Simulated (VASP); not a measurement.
BAs:

```
CELL_PARAMETERS angstrom
-1.67956 1.67956 5.81818
1.67956 -1.67956 5.81818
1.67956 1.67956 -5.81818
ATOMIC_POSITIONS crystal
B 0.83333 0.83333 0.00000
B 0.58333 0.08333 0.50000
As 0.66667 0.66667 0.00000
As 0.41667 0.91667 0.50000
```

The cell was generated, and may not be a known phase.

| Item | Value |
| --- | --- |
| Program | VASP 6.6.1 |
| Task | relaxation of cell and atoms |
| Functional | PBE |
| Potentials or basis | VASP PAW PBE potentials, release 64 (B, As_d) |
| Cutoff | 560 eV |
| k mesh | 8 × 8 × 8 |
| Occupations | gaussian, width 0.1 eV |
| Spin | no spin polarisation |

At the start: pressure 5.4 GPa; volume 16.41 Å³/atom.

Q: How do energy, volume and symmetry change on relaxing?

A: Over 7 steps the energy falls by 19.7 meV/atom and the volume is 17.18 Å³/atom (+4.7 %); space group I4_1md (No. 109, to 0.1 Å) before and after.

Step by step:
| step | energy change (eV) | largest force (eV/Å) | pressure (GPa) | volume (Å³) |
| --- | --- | --- | --- | --- |
| 1 | 0.0000 | 0.7629 | 5.41 | 65.65 |
| 2 | 0.0503 | 0.9540 | -3.20 | 71.03 |
| 3 | -0.0720 | 0.1635 | 1.14 | 67.82 |
| 4 | -0.0720 | 0.1448 | 1.23 | 67.76 |
| 5 | -0.0767 | 0.1357 | -0.68 | 69.17 |
| 6 | -0.0779 | 0.0503 | -0.09 | 68.73 |
| 7 | -0.0787 | 0.0261 | 0.05 | 68.73 |

Final structure:
```
CELL_PARAMETERS angstrom
-1.70186 1.70186 5.93282
1.70186 -1.70186 5.93282
1.70186 1.70186 -5.93282
ATOMIC_POSITIONS crystal
B 0.83459 0.83459 0.00000
B 0.58459 0.08459 0.50000
As 0.66541 0.66541 0.00000
As 0.41541 0.91541 0.50000
```

Time and hardware: the PBE cell relaxation behind this (4 atoms in its input) took 10 min of wall time on one MPI rank of Intel Xeon 6975P-C (Granite Rapids). The command was `mpirun -np 1 vasp_std > vasp.out`. The host was shared with other jobs.
